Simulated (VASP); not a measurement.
# H7C2SN (Cc) in VASP: further runs, part 2 of 2

VASP 6.6.1. Earlier steps stand in the parts before.

### Step 4. Relaxation of cell and atoms, PBE+D3(BJ)

This run uses another cell than the first one, of 9.46 Å³/atom.

Input file INCAR:

```
ALGO     = Normal         # electronic algorithm
EDIFF    = 1E-6           # SCF threshold, eV
EDIFFG   = -0.02          # ionic threshold
ENCUT    = 600            # plane-wave cutoff, eV
GGA      = PE             # functional
IBRION   = 2              # ionic algorithm
ISIF     = 3              # what is computed and relaxed
ISMEAR   = 0              # smearing method
IVDW     = 12             # dispersion correction
LASPH    = T              # aspherical terms in the spheres
LCHARG   = F              # write CHGCAR
LREAL    = Auto         
LWAVE    = F              # write WAVECAR
NELM     = 60             # most SCF steps
NSW      = 90             # ionic steps
PREC     = Accurate       # precision mode
SIGMA    = 0.02           # smearing width, eV
```

Input file KPOINTS:

```
k-points
0
Gamma
  4 4 4
```

Input file POSCAR:

```
H7C2SN
1.0
    2.5906184696     -4.6633584864      0.0139441696
    2.5906184696      4.6633584864      0.0139441696
   -1.6107131081      0.0000000000      8.6027644479
H C S N
14 4 2 2
Direct
    0.9827213200      0.1581785115      0.5756746791
    0.1581785115      0.9827213200      0.0756746791
    0.1861169495      0.2527491365      0.4193330486
    0.2527491365      0.1861169495      0.9193330486
    0.8979010292      0.7116435049      0.2974870559
    0.7116435049      0.8979010292      0.7974870559
    0.6906563676      0.6161357875      0.4535941051
    0.6161357875      0.6906563676      0.9535941051
    0.5165043055      0.9339460667      0.3935316843
    0.9339460667      0.5165043055      0.8935316843
    0.4219565918      0.6778863698      0.2330263363
    0.6778863698      0.4219565918      0.7330263363
    0.7206154536      1.0366353284      0.2391694963
    1.0366353284      0.7206154536      0.7391694963
    0.0726484968      0.0758251985      0.4903977289
    0.0758251985      0.0726484968      0.9903977289
    0.8160319836      0.7963496119      0.3862543760
    0.7963496119      0.8160319836      0.8862543760
    0.3388975980      0.0046283881      0.5907235763
    0.0046283881      0.3388975980      0.0907235763
    0.6061042480      0.8658677528      0.3070079132
    0.8658677528      0.6061042480      0.8070079132
```

Potentials or basis: VASP PAW PBE potentials, release 64 (H, C, S, N).

Started as:

```
cat potpaw_PBE.64/H/POTCAR potpaw_PBE.64/C/POTCAR potpaw_PBE.64/S/POTCAR potpaw_PBE.64/N/POTCAR > POTCAR
mpirun -np 1 vasp_std > vasp.out
```

OUTCAR:

```text
EDIFF = 1E-6
   EDIFFG = -0.02
   ENCUT = 600
   GGA = PE
   IBRION = 2
   ISIF = 3
   ISMEAR = 0
   IVDW = 12
   LASPH = T
   LREAL = Auto
   NELM = 60
   NSW = 90
   PREC = Accurate
 IVDW          = 12

 ion  position               nearest neighbor table
   1  0.983  0.158  0.576-  15 1.10
   2  0.158  0.983  0.076-  16 1.10
   3  0.186  0.253  0.419-  15 1.10
   4  0.253  0.186  0.919-  16 1.10
   5  0.898  0.712  0.297-  17 1.10
   6  0.712  0.898  0.797-  18 1.10
   7  0.691  0.616  0.454-  17 1.10
   8  0.616  0.691  0.954-  18 1.10
   9  0.517  0.934  0.394-  21 1.06
  10  0.934  0.517  0.894-  22 1.06
  11  0.422  0.678  0.233-  21 1.06
  12  0.678  0.422  0.733-  22 1.06
  13  0.721  0.037  0.239-  21 1.06
  14  0.037  0.721  0.739-  22 1.06
  15  0.073  0.076  0.490-   3 1.10   1 1.10  17 1.52  19 1.83
  16  0.076  0.073  0.990-   4 1.10   2 1.10  18 1.52  20 1.83
  17  0.816  0.796  0.386-   5 1.10   7 1.10  21 1.49  15 1.52
  18  0.796  0.816  0.886-   6 1.10   8 1.10  22 1.49  16 1.52
  19  0.339  0.005  0.591-  15 1.83
  20  0.005  0.339  0.091-  16 1.83
  21  0.606  0.866  0.307-  13 1.06  11 1.06   9 1.06  17 1.49
  22  0.866  0.606  0.807-  14 1.06  12 1.06  10 1.06  18 1.49

  LATTYP: Found a base centered monoclinic cell.
 ALAT       =     5.1813119940
 B/A-ratio  =     1.8000685895
 C/A-ratio  =     1.6891965141
 COS(beta)  =    -0.1787408693

  Lattice vectors:

[... 212 lines left out ...]

 number of electron      51.9999998 magnetization

 Free energy of the ion-electron system (eV)
  ---------------------------------------------------
  ext. energy  EPLUGINS =         0.00000000
  ---------------------------------------------------
  free energy    TOTEN  =      -113.43357656 eV

  energy without entropy =     -113.43357656  energy(sigma->0) =     -113.43357656

------------------------ aborting loop because EDIFF is reached ----------------------------------------

 Edisp (eV)   -1.47527

 E8    (eV) :    -0.3740
[... 165 lines left out ...]
  FREE ENERGIE OF THE ION-ELECTRON SYSTEM (eV)
  ---------------------------------------------------
  free  energy   TOTEN  =      -114.9095378516 eV

  energy  without entropy=     -114.9095378516  energy(sigma->0) =     -114.90953785

[... ionic steps 4 to 8 ...]

--------------------------------------- Ionic step        9  -------------------------------------------

 number of electron      51.9999998 magnetization

------------------------ aborting loop because EDIFF is reached ----------------------------------------
[... 115 lines left out ...]
--------------------------------------- Ionic step       11  -------------------------------------------

 number of electron      51.9999998 magnetization

 Free energy of the ion-electron system (eV)
  ---------------------------------------------------
  ext. energy  EPLUGINS =         0.00000000
  ---------------------------------------------------
  free energy    TOTEN  =      -113.42077410 eV

  energy without entropy =     -113.42077410  energy(sigma->0) =     -113.42077410

 E-fermi :   0.5577     XC(G=0):  -7.8502

 val. band max:        0.4193450261   @ k =   0.5000   0.5000   0.0000
 cond. band min:       4.1531213846   @ k =   0.5000   0.5000   0.0000
 fundamental gap:      3.7337763585
 Fermi energy:         0.5577473335

 k-point     1 :       0.0000    0.0000    0.0000
  band No.  band energies     occupation
      1     -18.6552      2.00000
      2     -18.5943      2.00000
      3     -14.1996      2.00000
      4     -14.0198      2.00000
      5     -11.5795      2.00000
      6     -11.3157      2.00000
[... 1026 lines left out ...]
  FREE ENERGIE OF THE ION-ELECTRON SYSTEM (eV)
  ---------------------------------------------------
  free  energy   TOTEN  =      -114.9111190655 eV

  energy  without entropy=     -114.9111190655  energy(sigma->0) =     -114.91111907

 reached required accuracy - stopping structural energy minimisation
```

CONTCAR:

```text
H7C2SN
   1.00000000000000
     2.5825068253390495   -4.6492329354323987    0.0149018982861935
     2.5825068253390495    4.6492329354323987    0.0149018982861935
    -1.6023354308802962    0.0000000000000000    8.5741528832322782
  H               C               S               N
    14     4     2     2
Direct
     0.9824623582376479    0.1587541682596169    0.5759099289369826
     0.1587541682596169    0.9824623582376479    0.0759099289369827
     0.1868841041742119    0.2537196677563925    0.4190866960914662
     0.2537196677563925    0.1868841041742119    0.9190866960914661
     0.8980678756464783    0.7106296461697925    0.2970638855621295
     0.7106296461697925    0.8980678756464783    0.7970638855621296
[... 14 lines left out ...]
     0.6057901622743724    0.8658211321701432    0.3069682430161340
     0.8658211321701432    0.6057901622743724    0.8069682430161340

  0.00000000E+00  0.00000000E+00  0.00000000E+00
  0.00000000E+00  0.00000000E+00  0.00000000E+00
  0.00000000E+00  0.00000000E+00  0.00000000E+00
  0.00000000E+00  0.00000000E+00  0.00000000E+00
  0.00000000E+00  0.00000000E+00  0.00000000E+00
  0.00000000E+00  0.00000000E+00  0.00000000E+00
[... 14 lines left out ...]
  0.00000000E+00  0.00000000E+00  0.00000000E+00
  0.00000000E+00  0.00000000E+00  0.00000000E+00
```

Run time: 35 min. Hardware: 1 thread of Oxide Virtual Turin-like, shared host; peak memory 0.47 GiB.

Results:

| Property | Result |
| --- | --- |
| Free energy | -114.9111 eV |
| Relaxed volume | 9.37 Å³/atom |
| Relaxed cell | a = 5.318 Å, b = 5.318 Å, c = 8.723 Å, α = 94.96°, β = 94.96°, γ = 121.90° |
| Space group after relaxing (to 0.1 Å) | Cc (No. 9) |
| Energy gained by relaxing | 0.1 meV/atom |
| Ionic steps | 11 |
| Pressure after relaxing | 0.0 GPa |
| Largest force after relaxing | 0.016 eV/Å |
| Band gap on the k mesh | 3.73 eV |
| Dispersion energy per atom | -0.068 eV |

Forces on the atoms (eV/Å):
```
H    0.006 -0.012 -0.006
H    0.006  0.012 -0.006
H   -0.005 -0.005  0.005
H   -0.005  0.005  0.005
H   -0.008  0.001  0.007
H   -0.008 -0.001  0.007
H   -0.006 -0.007  0.000
H   -0.006  0.007  0.000
H   -0.003 -0.009  0.002
H   -0.003  0.009  0.002
H   -0.004  0.008  0.000
H   -0.004 -0.008  0.000
H    0.007  0.002 -0.003
H    0.007 -0.002 -0.003
C    0.004  0.006  0.002
C    0.004 -0.006  0.002
C    0.015  0.004  0.004
C    0.015 -0.004  0.004
S    0.005  0.000  0.001
S    0.005  0.000  0.001
N   -0.010  0.001 -0.011
N   -0.010 -0.001 -0.011
```

Step by step:
| step | energy change (eV) | largest force (eV/Å) | pressure (GPa) | volume (Å³) |
| --- | --- | --- | --- | --- |
| 1 | 0.0000 | 0.1049 | -0.22 | 208.07 |
| 2 | -0.0003 | 0.1279 | -0.10 | 207.68 |
| 3 | -0.0007 | 0.0362 | -0.15 | 207.85 |
| 4 | -0.0010 | 0.0440 | -0.06 | 207.49 |
| 5 | -0.0010 | 0.0458 | -0.05 | 207.47 |
| 6 | -0.0013 | 0.0432 | -0.04 | 207.29 |
| 7 | -0.0017 | 0.0712 | 0.00 | 206.74 |
| 8 | -0.0020 | 0.0377 | -0.03 | 206.54 |
| 9 | -0.0021 | 0.0529 | -0.04 | 206.23 |
| 10 | -0.0021 | 0.0459 | -0.04 | 206.29 |
| 11 | -0.0023 | 0.0157 | -0.04 | 206.12 |

Final structure:
```
CELL_PARAMETERS angstrom
2.58251 -4.64923 0.01490
2.58251 4.64923 0.01490
-1.60234 0.00000 8.57415
ATOMIC_POSITIONS crystal
H 0.98246 0.15875 0.57591
H 0.15875 0.98246 0.07591
H 0.18688 0.25372 0.41909
H 0.25372 0.18688 0.91909
H 0.89807 0.71063 0.29706
H 0.71063 0.89807 0.79706
H 0.69048 0.61513 0.45411
H 0.61513 0.69048 0.95411
H 0.51592 0.93429 0.39372
H 0.93429 0.51591 0.89372
H 0.42092 0.67748 0.23253
H 0.67748 0.42092 0.73253
H 0.72080 0.03715 0.23893
H 0.03715 0.72080 0.73893
C 0.07353 0.07619 0.49066
C 0.07619 0.07353 0.99066
C 0.81603 0.79570 0.38625
C 0.79570 0.81603 0.88625
S 0.33952 0.00472 0.59099
S 0.00472 0.33952 0.09099
N 0.60579 0.86582 0.30697
N 0.86582 0.60579 0.80697
```

Levels at points of the mesh, in eV from the valence-band top:
```
           k point  band 22  band 23  band 24  band 25  band 26  band 27  band 28  band 29  band 30  band 31
(0.00, 0.00, 0.00)    -3.34    -0.70    -0.65    -0.49    -0.21     4.49     4.57     5.14     5.51     6.12
(0.50, 0.00, 0.00)    -3.24    -0.90    -0.53    -0.45    -0.18     4.47     4.78     4.97     5.48     5.57
(0.50, 0.50, 0.00)    -3.19    -0.87    -0.41    -0.29     0.00     3.73     4.41     5.12     5.89     6.01
(0.00, 0.00, 0.50)    -3.60    -0.70    -0.70    -0.31    -0.31     4.63     4.63     5.35     5.35     6.38
(0.50, 0.00, 0.50)    -3.24    -0.84    -0.63    -0.38    -0.22     4.46     4.86     5.04     5.33     5.77
(0.50, 0.50, 0.50)    -3.27    -0.54    -0.54    -0.29    -0.29     4.10     4.10     5.44     5.44     6.08
```

A k mesh can miss the band edges. A hybrid or GW would open this gap; PBE tends to underestimate it.

### Step 5. The runs side by side

```csv
task,cell,cutoff (eV),smearing,gap on the mesh (eV),pressure (GPa),largest force (eV/Å)
single point,"a = 5.324, b = 5.324, c = 8.740 Å, angles 95.0, 95.0, 121.8°, 22 atoms, atomic positions A",520,gaussian 0.02 eV,3.74,-0.2,0.10
single point,"a = 5.335, b = 5.335, c = 8.752 Å, angles 95.0, 95.0, 121.9°, 22 atoms, atomic positions B",520,gaussian 0.1 eV,3.73,-0.2,0.10
relaxation of cell and atoms,"relaxed from a = 5.335, b = 5.335, c = 8.752 Å, angles 95.0, 95.0, 121.9°, 22 atoms, atomic positions B",600,gaussian 0.02 eV,3.73,0.0,0.02
```

Alike in all rows: level PBE+D3(BJ); potentials or basis VASP PAW PBE potentials, release 64 (H, C, S, N); no spin polarisation; k mesh 4 × 4 × 4.

Absolute energies hang on the potentials; compare differences alone.
